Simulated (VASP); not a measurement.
# Mg8O7 (a cell with a defect) in VASP: single point with PBE

Aim: the single point of Mg8O7 (a cell with a defect) with PBE.

Program: VASP 6.6.1. These are calculated values, not measurements. Logs are shortened: lines on timing, memory, paths and dates and some standing lists are left out, and cuts for length are marked.

### 1 The cell of the first run

The cell holds a defect, 15 atoms: a = 5.930 Å, b = 5.930 Å, c = 5.930 Å, α = 60.00°, β = 60.00°, γ = 60.00°.

### 2 Single point, PBE, collinear spin

INCAR reads:

```
PREC = Accurate
ENCUT = 520
EDIFF = 1E-6
ISMEAR = 0
SIGMA = 0.0135
LREAL = F
LASPH = T
NELM = 200
ALGO = Normal
ISIF = 2
LWAVE = F
LCHARG = T
ISPIN = 2
MAGMOM = 0 0.167 0.167 0.167 0.167 0.167 0.167 0 0 0 0 0 0 0 0
LORBIT = 11
GGA = PE
LELF = T
LVHAR = T
NELECT = 57.0
NBANDS = 46
GGA_COMPAT = F
```

KPOINTS reads:

```
Automatic mesh
0
Gamma
  5 5 5
```

POSCAR reads:

```
Mg8O7
1.0
    0.0000000000      4.1929981400      4.1929981400
    4.1929981400      0.0000000000      4.1929981400
    4.1929981400      4.1929981400      0.0000000000
Mg O
8 7
Direct
    0.0000000000      0.0000000000      0.0000000000
    0.0149779530      0.0149779530      0.4850220470
    0.0149779530      0.4850220470      0.0149779530
    0.0149779530      0.4850220470      0.4850220470
    0.4850220470      0.0149779530      0.0149779530
    0.4850220470      0.0149779530      0.4850220470
    0.4850220470      0.4850220470      0.0149779530
    0.5000000000      0.5000000000      0.5000000000
    0.2500000000      0.2500000000      0.2500000000
    0.2500000000      0.2500000000      0.7500000000
    0.2500000000      0.7500000000      0.2500000000
    0.2500000000      0.7500000000      0.7500000000
    0.7500000000      0.2500000000      0.2500000000
    0.7500000000      0.2500000000      0.7500000000
    0.7500000000      0.7500000000      0.2500000000
```

Potentials or basis: VASP PAW PBE potentials, release 64 (Mg, O).

Launch:

```sh
> cat potpaw_PBE.64/Mg/POTCAR potpaw_PBE.64/O/POTCAR > POTCAR
> mpirun -np 1 vasp_std > vasp.out
```

OUTCAR:

```text
PREC = Accurate
   ENCUT = 520
   EDIFF = 1E-6
   ISMEAR = 0
   LREAL = F
   LASPH = T
   NELM = 200
   ISIF = 2
   ISPIN = 2
   LORBIT = 11
   GGA = PE
   NELECT = 57.0

 ion  position               nearest neighbor table
   1  0.000  0.000  0.000-  10 2.10  11 2.10  12 2.10  13 2.10  14 2.10  15 2.10   2 2.97   3 2.97
                             5 2.97   2 2.97   4 2.97   6 2.97   3 2.97   4 2.97   7 2.97   5 2.97
   2  0.015  0.015  0.485-   9 1.97  11 2.10  12 2.10  13 2.10  14 2.10   4 2.79   5 2.79   6 2.79
                             3 2.79   1 2.97   1 2.97   8 2.97   8 2.97   3 3.14   5 3.14   6 3.14
   3  0.015  0.485  0.015-   9 1.97  10 2.10  12 2.10  13 2.10  15 2.10   4 2.79   5 2.79   7 2.79
                             2 2.79   1 2.97   1 2.97   8 2.97   8 2.97   2 3.14   5 3.14   7 3.14
   4  0.015  0.485  0.485-   9 1.97  10 2.10  11 2.10  14 2.10  15 2.10   3 2.79   6 2.79   7 2.79
                             2 2.79   8 2.97   1 2.97   1 2.97   8 2.97   3 3.14   6 3.14   7 3.14
   5  0.485  0.015  0.015-   9 1.97  10 2.10  11 2.10  14 2.10  15 2.10   3 2.79   6 2.79   7 2.79
                             2 2.79   1 2.97   1 2.97   8 2.97   8 2.97   6 3.14   2 3.14   7 3.14
   6  0.485  0.015  0.485-   9 1.97  10 2.10  12 2.10  13 2.10  15 2.10   4 2.79   5 2.79   7 2.79
                             2 2.79   8 2.97   1 2.97   1 2.97   8 2.97   5 3.14   4 3.14   7 3.14
   7  0.485  0.485  0.015-   9 1.97  11 2.10  12 2.10  13 2.10  14 2.10   4 2.79   5 2.79   6 2.79
                             3 2.79   8 2.97   1 2.97   1 2.97   8 2.97   6 3.14   4 3.14   3 3.14
   8  0.500  0.500  0.500-  10 2.10  11 2.10  12 2.10  13 2.10  14 2.10  15 2.10   3 2.97   5 2.97
                             7 2.97   4 2.97   6 2.97   7 2.97   2 2.97   3 2.97   4 2.97   2 2.97
   9  0.250  0.250  0.250-   2 1.97   3 1.97   4 1.97   5 1.97   6 1.97   7 1.97
  10  0.250  0.250  0.750-   1 2.10   8 2.10   4 2.10   5 2.10   6 2.10   3 2.10
  11  0.250  0.750  0.250-   1 2.10   8 2.10   4 2.10   5 2.10   7 2.10   2 2.10
  12  0.250  0.750  0.750-   1 2.10   8 2.10   3 2.10   6 2.10   7 2.10   2 2.10
  13  0.750  0.250  0.250-   1 2.10   8 2.10   3 2.10   6 2.10   7 2.10   2 2.10
  14  0.750  0.250  0.750-   1 2.10   8 2.10   4 2.10   5 2.10   7 2.10   2 2.10
  15  0.750  0.750  0.250-   1 2.10   8 2.10   4 2.10   5 2.10   6 2.10   3 2.10

  LATTYP: Found a face centered cubic cell.
 ALAT       =     8.3859962800

  Lattice vectors:

 A1 = (   0.0000000000,   4.1929981400,   4.1929981400)
 A2 = (   4.1929981400,   0.0000000000,   4.1929981400)
 A3 = (   4.1929981400,   4.1929981400,   0.0000000000)

Analysis of symmetry for initial positions (statically):
=====================================================================
 Subroutine PRICEL returns:
 Original cell was already a primitive cell.

 Routine SETGRP: Setting up the symmetry group for a
 face centered cubic supercell.

 Subroutine GETGRP returns: Found 48 space group operations
 (whereof 24 operations were pure point group operations)
 out of a pool of 48 trial point group operations.

The static configuration has the point symmetry T_d .
 The point group associated with its full space group is O_h .

Analysis of symmetry for dynamics (positions and initial velocities):
=====================================================================
 Subroutine PRICEL returns:
 Original cell was already a primitive cell.

 Routine SETGRP: Setting up the symmetry group for a
 face centered cubic supercell.

 Subroutine GETGRP returns: Found 48 space group operations
 (whereof 24 operations were pure point group operations)
 out of a pool of 48 trial point group operations.

The dynamic configuration has the point symmetry T_d .
 The point group associated with its full space group is O_h .

Analysis of structural, dynamic, and magnetic symmetry:
=====================================================================
 Subroutine PRICEL returns:
 Original cell was already a primitive cell.

 Routine SETGRP: Setting up the symmetry group for a
 face centered cubic supercell.

 Subroutine GETGRP returns: Found 48 space group operations
 (whereof 24 operations were pure point group operations)
 out of a pool of 48 trial point group operations.

The overall configuration has the point symmetry T_d .
 The point group associated with its full space group is O_h .

 Subroutine INISYM returns: Found 48 space group operations
 (whereof 24 operations are pure point group operations),
 and found     1 'primitive' translations

----------------------------------------------------------------------------------------

[... 120 lines left out ...]
   IALGO  =     38    algorithm
   IMIX   =      4    mixing-type and parameters
     AMIX     =   0.40;   BMIX     =  1.00
     AMIX_MAG =   1.60;   BMIX_MAG =  1.00
  volume/ion in A,a.u.               =       9.83        66.33
  Fermi-wavevector in a.u.,A,eV,Ry     =   1.192610  2.253706 19.351820  1.422319
  Thomas-Fermi vector in A             =   2.328644
   LORBIT       =     11    0 simple, 1 ext, 2 COOP (PROOUT), +10 PAW based schemes
   GGA     = PE    functional components
   LHFCALC =     F    Hartree Fock is set to
   AEXX    =    0.0000 exact exchange contribution
   IVDW    =     0    specifies the selected vdW correction
   LEPSILON=     F    determine dielectric tensor
   LRPA    =     F    only Hartree local field effects (RPA)
 spin polarized calculation
 Gauss-broadening in eV      SIGMA  =   0.01
  energy-cutoff  :      520.00
  volume of cell :      147.44
 maximum number of plane-waves:      3993
 NGX is ok and might be reduce to    48
   NGX = 23   NGY = 23   NGZ = 23

 number of electron      57.0000025 magnetization       0.0559984

 Free energy of the ion-electron system (eV)
  ---------------------------------------------------
  ext. energy  EPLUGINS =         0.00000000
  ---------------------------------------------------
  free energy    TOTEN  =       -88.84391776 eV

  energy without entropy =      -88.84328870  energy(sigma->0) =      -88.84360323

 E-fermi :   5.9760     XC(G=0): -10.7603

 val. band max:        5.6899766605   @ k =   0.4000   0.2000   0.0000
 cond. band min:       5.9811902319   @ k =  -0.4000   0.2000   0.0000
 fundamental gap:      0.2912135714
 Fermi energy:         5.9759540703

 spin component 1

 k-point     1 :       0.0000    0.0000    0.0000
  band No.  band energies     occupation
      1     -14.7132      1.00000
      2     -13.6200      1.00000
      3     -12.9567      1.00000
      4     -12.9567      1.00000
      5     -12.9567      1.00000
      6     -12.6961      1.00000
[... 419 lines left out ...]
     39      14.2288      0.00000
     40      14.5468      0.00000
 Fermi energy:         5.9759540703

 spin component 2

 k-point     1 :       0.0000    0.0000    0.0000
  band No.  band energies     occupation
      1     -14.7125      1.00000
      2     -13.6178      1.00000
      3     -12.9535      1.00000
      4     -12.9535      1.00000
      5     -12.9535      1.00000
      6     -12.6928      1.00000
[... 419 lines left out ...]
     39      14.2345      0.00000
     40      14.5485      0.00000
 [bands above 40 left out]

------------------------ aborting loop because EDIFF is reached ----------------------------------------

  FORCE on cell =-STRESS in cart. coord.  units (eV):
  Direction    XX          YY          ZZ          XY          YZ          ZX
  --------------------------------------------------------------------------------------
  -------------------------------------------------------------------------------------
  Total        1.4371000      1.4371000      1.4371000      0.0000000      0.0000000      0.0000000
  in kB       15.6168547     15.6168547     15.6168547      0.0000000      0.0000000      0.0000000
  external PRESSURE =      15.6168547 kB  Pullay stress =       0.0000000 kB

 VOLUME and BASIS-vectors are now :
 -----------------------------------------------------------------------------
  energy-cutoff  :      520.00
  volume of cell :      147.44
      direct lattice vectors                 reciprocal lattice vectors
     0.000000000  4.192998140  4.192998140    -0.119246416  0.119246416  0.119246416
     4.192998140  0.000000000  4.192998140     0.119246416 -0.119246416  0.119246416
     4.192998140  4.192998140  0.000000000     0.119246416  0.119246416 -0.119246416

 POSITION                                       TOTAL-FORCE (eV/Angst)
 -----------------------------------------------------------------------------------
      0.00000      0.00000      0.00000         0.000000      0.000000      0.000000
      2.09650      2.09650      0.12561         0.000000      0.000000     -1.609619
      2.09650      0.12561      2.09650         0.000000     -1.609619      0.000000
      4.06739      2.09650      2.09650         1.609619      0.000000      0.000000
      0.12561      2.09650      2.09650        -1.609619      0.000000      0.000000
      2.09650      4.06739      2.09650         0.000000      1.609619      0.000000
      2.09650      2.09650      4.06739         0.000000      0.000000      1.609619
      4.19300      4.19300      4.19300         0.000000      0.000000      0.000000
      2.09650      2.09650      2.09650         0.000000      0.000000      0.000000
      4.19300      4.19300      2.09650         0.000000      0.000000      0.000000
      4.19300      2.09650      4.19300         0.000000      0.000000      0.000000
      6.28950      4.19300      4.19300         0.000000      0.000000      0.000000
      2.09650      4.19300      4.19300         0.000000      0.000000      0.000000
      4.19300      6.28950      4.19300         0.000000      0.000000      0.000000
      4.19300      4.19300      6.28950         0.000000      0.000000      0.000000
 -----------------------------------------------------------------------------------
    total drift:                               -0.000000      0.000000      0.000000

  FREE ENERGIE OF THE ION-ELECTRON SYSTEM (eV)
  ---------------------------------------------------
  free  energy   TOTEN  =       -88.8439177611 eV

  energy  without entropy=      -88.8432886961  energy(sigma->0) =      -88.84360323

 total charge

# of ion       s       p       d       tot
------------------------------------------
    1        0.145   0.177   0.079   0.401
    2        0.156   0.180   0.076   0.412
    3        0.156   0.180   0.076   0.412
    4        0.156   0.180   0.076   0.412
    5        0.156   0.180   0.076   0.412
    6        0.156   0.180   0.076   0.412
    7        0.156   0.180   0.076   0.412
    8        0.145   0.177   0.079   0.401
    9        1.548   3.651   0.000   5.199
   10        1.546   3.531   0.000   5.078
   11        1.546   3.531   0.000   5.078
   12        1.546   3.531   0.000   5.078
   13        1.546   3.531   0.000   5.078
   14        1.546   3.531   0.000   5.078
   15        1.546   3.531   0.000   5.078
--------------------------------------------------
tot         12.051  26.273   0.612  38.936

 magnetization (x)

# of ion       s       p       d       tot
------------------------------------------
    1       -0.000  -0.000  -0.000  -0.000
    2        0.000   0.000   0.000   0.001
    3        0.000   0.000   0.000   0.001
    4        0.000   0.000   0.000   0.001
    5        0.000   0.000   0.000   0.001
    6        0.000   0.000   0.000   0.001
    7        0.000   0.000   0.000   0.001
    8       -0.000  -0.000  -0.000  -0.000
    9       -0.000  -0.000   0.000  -0.000
   10        0.000   0.002   0.000   0.002
   11        0.000   0.002   0.000   0.002
   12        0.000   0.002   0.000   0.002
   13        0.000   0.002   0.000   0.002
   14        0.000   0.002   0.000   0.002
   15        0.000   0.002   0.000   0.002
--------------------------------------------------
tot          0.002   0.014   0.001   0.016
```

It took 3.8 min on 1 thread of Intel Xeon 8481C, shared host; peak memory 0.44 GiB.

Results:

| Property | Result |
| --- | --- |
| Free energy | -88.8439 eV |
| Largest force | 1.610 eV/Å |
| Net moment | 0.06 μB per cell |
| Valence electrons inside the program's atomic spheres | Mg 0.40, 0.41 (each value once); O 5.20, 5.08 (each value once) |

Forces in eV/Å, atoms in the order of the input:
```
Mg   0.000  0.000  0.000
Mg   0.000  0.000 -1.610
Mg   0.000 -1.610  0.000
Mg   1.610  0.000  0.000
Mg  -1.610  0.000  0.000
Mg   0.000  1.610  0.000
Mg   0.000  0.000  1.610
Mg   0.000  0.000  0.000
O    0.000  0.000  0.000
O    0.000  0.000  0.000
O    0.000  0.000  0.000
O    0.000  0.000  0.000
O    0.000  0.000  0.000
O    0.000  0.000  0.000
O    0.000  0.000  0.000
```

Levels at points of the mesh, in eV from the Fermi level:
Spin up:
| k point | band 25 | band 26 | band 27 | band 28 | band 29 | band 30 | band 31 | band 32 | band 33 | band 34 |
| --- | --- | --- | --- | --- | --- | --- | --- | --- | --- | --- |
| (0.00, 0.00, 0.00) | -3.53 | -3.27 | -3.27 | -3.27 | -1.88 | 2.91 | 4.92 | 4.92 | 4.92 | 6.09 |
Spin down:
| k point | band 26 | band 27 | band 28 | band 29 | band 30 | band 31 | band 32 | band 33 |
| --- | --- | --- | --- | --- | --- | --- | --- | --- |
| (0.00, 0.00, 0.00) | -3.27 | -3.27 | -3.27 | -1.79 | 2.92 | 4.92 | 4.92 | 4.92 |

Caveat: the cell carries a net charge on a neutralising background, which shifts energy and pressure; the cell is charged against a uniform background, so pressure and absolute levels hang on convention.
